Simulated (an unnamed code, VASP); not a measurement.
**TiSn3O8: VASP beside the unnamed code**

```
Ti Sn O
1.0
    -3.17743   -3.37694    3.38201
    -3.17740    3.37707   -3.38185
     3.17754   -3.37963   -3.38467
Ti Sn O
1 3 8
Direct
  0.99999 0.49996 0.49996
  0.25118 0.25118 0.99997
  0.74881 0.74881 0.99999
  0.49999 0.00002 0.50002
  0.23796 0.54831 0.31072
  0.76236 0.07274 0.31070
  0.70028 0.49987 0.20014
  0.19605 0.99979 0.19584
  0.23765 0.92727 0.68933
  0.76206 0.45170 0.68931
  0.29973 0.50013 0.79986
  0.80394 0.00022 0.80417
```

Change from the starting cell: cell x1, atoms moved at random (sigma 0.05 Å) and cell strained at random (1.5 %), then relaxed without symmetry.

Alike in both runs: functional PBE; k mesh 4 × 4 × 4; occupations gaussian, width 0.1 eV; no spin polarisation.

The unnamed code relaxed the structure, and its values are those at the end. VASP's run is a single point on that final structure, the one shown.

|  | VASP | unnamed code |
| --- | --- | --- |
| version | VASP 6.6.1 | unnamed code |
| potentials or method | VASP PAW PBE potentials, release 64 (Ti_sv, Sn_d, O) | scalar-relativistic, plane waves, PAW |
| plane-wave cutoff (eV) | 520 | 420 |
| valence electrons in the cell | 102 | 102 |

|  | VASP | unnamed code | unnamed code less VASP |
| --- | --- | --- | --- |
| gap on the k mesh at the Fermi level (eV) | 1.71 | 1.72 | +0.013 |
| least direct gap on the mesh (eV) | 1.71 | 1.72 | +0.013 |
| pressure (GPa) | 0.6 | 0.0 | -0.61 |
| rms of the force components (eV/Å) | 0.007 | 0.002 | -0.0058 |

The functional is the same, so the differences come from potentials, cutoffs and numerics.

Cost of the runs:

- unnamed code: 66 s of wall time on 4 threads of an Arm Neoverse V2, started by `dft run input.yaml --threads 4 --pin off --max-ram 8192MiB --backend cpu --events-out ev --progress --plain --runs-dir out`.

Each run was timed once on a host shared with other jobs, which can slow it. The unnamed code's time covers its whole relaxation, of 7 steps. The unnamed code was a development build.
